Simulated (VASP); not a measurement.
Write the native input for VASP 6.6.1 that does the following.

```yaml
Task: single point
Functional: r2SCAN
Potentials_or_basis: VASP PAW PBE potentials, release 64 (Au)
Cutoff: 550 eV
k_mesh: 14 × 14 × 14
Occupations: fermi-dirac, width 0.1 eV
Spin: no spin polarisation
Dipole_correction: no
Further_INCAR_settings: ALGO = Normal; EDIFF = 1e-06; NBANDS = 12
```

Crystal: Au.

```xyz
1
Lattice="0.0000 1.9956 1.9956 1.9956 0.0000 1.9956 1.9956 1.9956 0.0000" Properties=species:S:1:pos:R:3 pbc="T T T"
Au    0.0000    0.0000    0.0000
```

The input as run:

POSCAR

```
Au
1.0
    0.0000000000      1.9956010000      1.9956010000
    1.9956010000      0.0000000000      1.9956010000
    1.9956010000      1.9956010000      0.0000000000
Au
1
Direct
    0.0000000000      0.0000000000      0.0000000000
```

INCAR.step1

```
  PREC = Accurate
  ENCUT = 550
  ISMEAR = -1
  SIGMA = 0.1
  LREAL = F
  LASPH = T
  NELM = 120
  NBANDS = 12
  GGA = PE
  ALGO = Normal
  EDIFF = 1E-5
  LWAVE = T
  LCHARG = F
  GGA_COMPAT = F
```

INCAR.step2

```
  PREC = Accurate
  ENCUT = 550
  EDIFF = 1E-6
  ISMEAR = -1
  SIGMA = 0.1
  LREAL = F
  LASPH = T
  NELM = 120
  ALGO = Normal
  ISIF = 2
  LWAVE = F
  LCHARG = F
  METAGGA = R2SCAN
  LMIXTAU = T
  NBANDS = 12
  ISTART = 1
  GGA_COMPAT = F
```

KPOINTS

```
Automatic mesh
0
Gamma
  14 14 14
```

Potentials or basis: VASP PAW PBE potentials, release 64 (Au).

Run with:

```console
$ cat potpaw_PBE.64/Au/POTCAR > POTCAR
$ cp INCAR.step1 INCAR
$ mpirun -np 1 vasp_std > vasp.out
$ cp INCAR.step2 INCAR
$ mpirun -np 1 vasp_std > vasp.out
```

Results of the run:

```
Pressure               : 20.9 GPa
Band gap on the k mesh : zero (an odd number of electrons rules out a gap without spin polarisation)
```

Caveat: the cell stands under pressure; the PAW data sets were made with another functional, which shifts forces and pressure a little; spin-orbit coupling is left out, which moves the levels of the heavy elements.

Run time: 62 s on 1 thread of Intel(R) Xeon(R) Processor (Emerald Rapids), on a shared host, peak memory 0.16 GiB.
